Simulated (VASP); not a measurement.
# H (a cell with a defect): single point with PBE

System: H (a cell with a defect).

```xyz
33
Lattice="-7.4195 0.0000 -4.5711 7.4195 0.0000 -4.5711 0.0000 -7.4195 4.5711" Properties=species:S:1:pos:R:3 pbc="T T T"
H    -1.9000   -5.7233    1.8630
H    -0.0046   -3.3706   -0.2500
H     1.8549   -6.1415    2.5829
H     1.8549   -1.2779   -1.9883
H     3.7358    0.0000   -5.3200
H     3.7143   -3.3706   -0.2500
H     5.6097   -1.6962   -2.7081
H     0.8787    0.0000    0.0259
H    -1.8097   -5.7233   -2.7081
H    -0.0046   -4.0489   -4.8211
H    -5.5646   -1.3864   -2.9648
H    -4.5885    0.0000   -4.5453
H     1.8549   -6.0331   -2.9648
H    -3.7051   -4.0489   -0.2500
H    -1.9000   -1.6962   -2.7081
H    -0.0261    0.0000   -5.3200
H    -1.5157   -5.5600   -2.0356
H     0.1587   -3.7549   -4.1486
H     1.8549   -6.4433   -2.3114
H     1.8549   -0.9761   -6.8826
H    -4.1782    0.0000   -3.8919
H     3.5511   -3.7549   -4.1486
H    -2.1940   -1.8595   -2.0356
H     0.5769    0.0000   -4.8684
H     5.2255   -5.5600   -2.0356
H     0.1587   -3.6646    0.4225
H     1.8549   -1.8809   -1.5367
H     3.1328    0.0000   -4.8684
H    -5.5646   -5.5385   -1.5367
H    -3.8684   -3.6646   -4.1486
H    -1.5157   -1.8595   -6.6067
H     0.4685    0.0000   -8.4630
H    -5.5646    0.0000   -3.4283
```

This cell differs from its parent crystal: with an interstitial atom, then relaxed in part.

| Quantity | Value |
| --- | --- |
| Program | VASP 6.6.1 |
| Task | single point |
| Functional | PBE |
| Potentials or basis | VASP PAW PBE potentials, release 64 (H) |
| Cutoff | 520 eV |
| k mesh | 2 × 2 × 2, shifted |
| Occupations | gaussian, width 0.01 eV |
| Spin | no spin polarisation |
| Dipole correction | no |
| Charge | 1 |
| Further INCAR settings | LREAL = Auto; ALGO = Normal; EDIFF = 1e-06; NBANDS = 38; NELECT = 32.0 |

```json
{"Largest force": "0.029 eV/Å"}
```

Forces on the atoms (eV/Å):
```
H    0.004 -0.002 -0.003
H   -0.002  0.003 -0.004
H    0.000  0.010  0.005
H    0.000 -0.010  0.005
H   -0.010  0.000  0.007
H    0.002  0.003 -0.004
H   -0.004  0.002 -0.003
H   -0.015  0.000  0.025
H   -0.004 -0.002 -0.003
H   -0.002 -0.003 -0.004
H    0.000  0.021  0.019
H    0.015  0.000  0.025
H    0.000 -0.021  0.019
H    0.002 -0.003 -0.004
H    0.004  0.002 -0.003
H    0.010  0.000  0.007
H    0.003  0.002  0.004
H    0.002  0.004  0.003
H    0.000  0.015 -0.025
H    0.000 -0.015 -0.025
H   -0.021  0.000 -0.019
H   -0.002  0.004  0.003
H   -0.003 -0.002  0.004
H   -0.010  0.000 -0.005
H   -0.003  0.002  0.004
H    0.002 -0.004  0.003
H    0.000  0.010 -0.007
H    0.010  0.000 -0.005
H    0.000 -0.010 -0.007
H   -0.002 -0.004  0.003
H    0.003 -0.002  0.004
H    0.021  0.000 -0.019
H    0.000  0.000  0.000
```

Levels at points of the mesh, in eV from the Fermi level:
```csv
k point,band 14,band 15,band 16,band 17,band 18,band 19
"(0.25, 0.25, 0.25)",-0.23,-0.17,-0.17,4.90,7.94,8.79
```

Wall time 3.9 min on 1 thread of Intel(R) Xeon(R) Platinum 8375C CPU @ 2.90GHz (Ice Lake), on a shared host, peak memory 0.59 GiB.

Caveat: the cell carries a net charge on a neutralising background, which shifts energy and pressure; the cell differs from its parent crystal (with an interstitial atom, then relaxed in part); the cell is charged against a uniform background, so pressure and absolute levels hang on convention.
